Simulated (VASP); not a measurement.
BiN: single point with PBE

Crystal: BiN.

```
Bi N
1.0
     3.48937   -0.01745    0.00000
    -1.75979    3.03061    0.00000
     0.00000    0.00000    3.26518
Bi N
1 1
Direct
  0.00000 0.00000 0.00000
  0.66667 0.33333 0.50000
```

```
Program             : VASP 6.6.1
Task                : single point
Functional          : PBE
Potentials or basis : VASP PAW PBE potentials, release 64 (Bi_d, N)
Cutoff              : 520 eV
k mesh              : 12 × 12 × 10
Occupations         : gaussian, width 0.05 eV
Spin                : no spin polarisation
```

| Property | Result |
| --- | --- |
| Pressure | 0.0 GPa |
| Largest force | 0.024 eV/Å |
| Band gap on the k mesh | zero (band 10 reaches 9.20 eV, above the bottom of band 11 at 6.68 eV) |

Forces in eV/Å, atoms in the order of the input:
```
Bi   0.024  0.000  0.000
N   -0.024  0.000  0.000
```

Stress tensor (GPa, compression positive):
```
 0.00  0.22  0.00
 0.22  0.00  0.00
 0.00  0.00 -0.05
```

Levels at points of the mesh, in eV from the Fermi level:
| k point | band 6 | band 7 | band 8 | band 9 | band 10 | band 11 | band 12 | band 13 | band 14 | band 15 |
| --- | --- | --- | --- | --- | --- | --- | --- | --- | --- | --- |
| (0.00, 0.00, 0.00) | -16.09 | -7.72 | -2.45 | -1.56 | -1.53 | 4.52 | 4.65 | 7.34 | 7.46 | 8.36 |
| (0.50, 0.00, 0.00) | -13.74 | -10.92 | -3.12 | -2.61 | -1.05 | 1.77 | 5.48 | 5.77 | 7.06 | 13.23 |
| (0.00, 0.50, 0.00) | -13.77 | -10.92 | -3.07 | -2.58 | -1.06 | 1.76 | 5.46 | 5.82 | 7.08 | 13.18 |
| (0.50, 0.50, 0.00) | -13.81 | -10.93 | -3.02 | -2.54 | -1.08 | 1.75 | 5.45 | 5.87 | 7.10 | 13.13 |
| (0.00, 0.00, 0.50) | -13.65 | -12.00 | -0.88 | -0.85 | -0.04 | 0.68 | 5.38 | 5.50 | 10.94 | 11.80 |
| (0.50, 0.00, 0.50) | -12.51 | -9.27 | -5.34 | -5.17 | -1.21 | 2.54 | 2.56 | 3.07 | 8.63 | 11.75 |
| (0.00, 0.50, 0.50) | -12.52 | -9.32 | -5.34 | -5.18 | -1.18 | 2.60 | 2.65 | 3.11 | 8.61 | 11.77 |
| (0.50, 0.50, 0.50) | -12.54 | -9.36 | -5.34 | -5.18 | -1.16 | 2.66 | 2.75 | 3.15 | 8.60 | 11.80 |

Wall time 86 s on 1 thread of Intel(R) Xeon(R) 6975P-C (Granite Rapids) (shared host), peak memory 0.35 GiB.

Caveat: spin-orbit coupling is left out, which moves the levels of the heavy elements.
